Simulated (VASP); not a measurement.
Write the native input for VASP 6.6.1 that does the following.

```yaml
Task: single point
Functional: PBEsol
Potentials_or_basis: VASP PAW PBE potentials, release 64 (Ir)
Cutoff: 520 eV
k_mesh: 15 × 15 × 1
Occupations: gaussian, width 0.1 eV
Spin: no spin polarisation
Dipole_correction: yes
Further_INCAR_settings: ALGO = Fast; EDIFF = 1e-07; NBANDS = 20
```

The structure of Ir lies in POSCAR:

```
Ir
1.0
    2.7083818992      0.0000000000      0.0000000000
   -1.3541909496      2.3455275278      0.0000000000
    0.0000000000      0.0000000000     19.4227691210
Ir
3
Direct
    0.6666666667      0.3333333333      0.3861447332
    0.3333333333      0.6666666667      0.5000000000
    0.0000000000      0.0000000000      0.6138552668
```

This cell differs from its parent crystal: atoms taken out.

These files were run (other wordings do the same):

INCAR

```
SYSTEM = Ir
PREC = Accurate
ENCUT = 520
EDIFF = 1E-7
ISMEAR = 0
SIGMA = 0.1
LREAL = .False.
LASPH = .True.
NELM = 100
ALGO = Fast
ISIF = 2
LWAVE = .False.
LCHARG = .False.
LDIPOL = .True.
IDIPOL = 3
DIPOL = 0.5 0.5 0.500
GGA = PS
NBANDS = 20
```

KPOINTS

```
Automatic mesh
0
Gamma
  15 15 1
  0 0 0
```

Potentials or basis: VASP PAW PBE potentials, release 64 (Ir).

The run is started by

```console
$ cat potpaw_PBE.64/Ir/POTCAR > POTCAR
$ mpirun -np 1 vasp_std > vasp.out
```

It gave:

```yaml
Largest_force: 0.682 eV/Å
Band_gap_on_the_k_mesh: zero (an odd number of electrons rules out a gap without spin polarisation)
```

Caveat: the cell differs from its parent crystal (atoms taken out); the PAW data sets were made with another functional, which shifts forces and pressure a little; spin-orbit coupling is left out, which moves the levels of the heavy elements.

It took 97 s on 1 thread of Intel(R) Xeon(R) Platinum 8259CL CPU @ 2.50GHz (Skylake/Cascade Lake), on a shared host, peak memory 0.25 GiB.
